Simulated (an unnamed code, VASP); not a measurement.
## Two plane-wave programs on Mg

```
CELL_PARAMETERS angstrom
3.24991 0.00000 0.00000
-1.62496 2.81451 0.00000
0.00000 0.00000 27.96509
ATOMIC_POSITIONS crystal
Mg 0.33333 0.66667 0.25031
Mg 0.66667 0.33333 0.34152
Mg 0.33333 0.66667 0.43212
Mg 0.66667 0.33333 0.52288
```

Alike in both runs: task single point; functional PBEsol; dispersion D4; k mesh 18 × 18 × 1; occupations methfessel-paxton of order 1, width 0.1 eV; no spin polarisation.

|  | VASP | unnamed code |
| --- | --- | --- |
| version | VASP 6.6.1 | unnamed code |
| potentials or method | VASP PAW PBE potentials, release 64 (Mg) | scalar-relativistic, plane waves, PAW |
| plane-wave cutoff (eV) | 520 | 420 |
| valence electrons in the cell | 8 | 40 |

```csv
,VASP,unnamed code,unnamed code less VASP
gap on the k mesh at the Fermi level (eV),none,none,-
rms of the force components (eV/Å),0.027,0.027,+0.0008
```

VASP's potentials were made for PBE, not for PBEsol, and the unnamed code warns of the same on its side. Atom by atom the forces differ by 0.001 eV/Å (rms over components). A gap of «none» marks a metal or a gap that the smearing closes. VASP's potentials hold 8 valence electrons a cell and the unnamed code's 40, so a difference there can come from the potentials and not from the codes. The unnamed code's warnings: dispersion switch in reach, xc potential rough in thin density.

Cost of the runs:

- unnamed code: 6.8 s of wall time on 4 threads of an Intel Xeon Platinum 8259CL (Skylake/Cascade Lake), started by `dft run input.yaml --threads 4 --pin off --max-ram 10240MiB --backend cpu --events-out ev --progress --plain --runs-dir out`.

Each run was timed once on a host shared with other jobs, which can slow it. A run may also have computed things that aren't shown. The unnamed code was a development build.
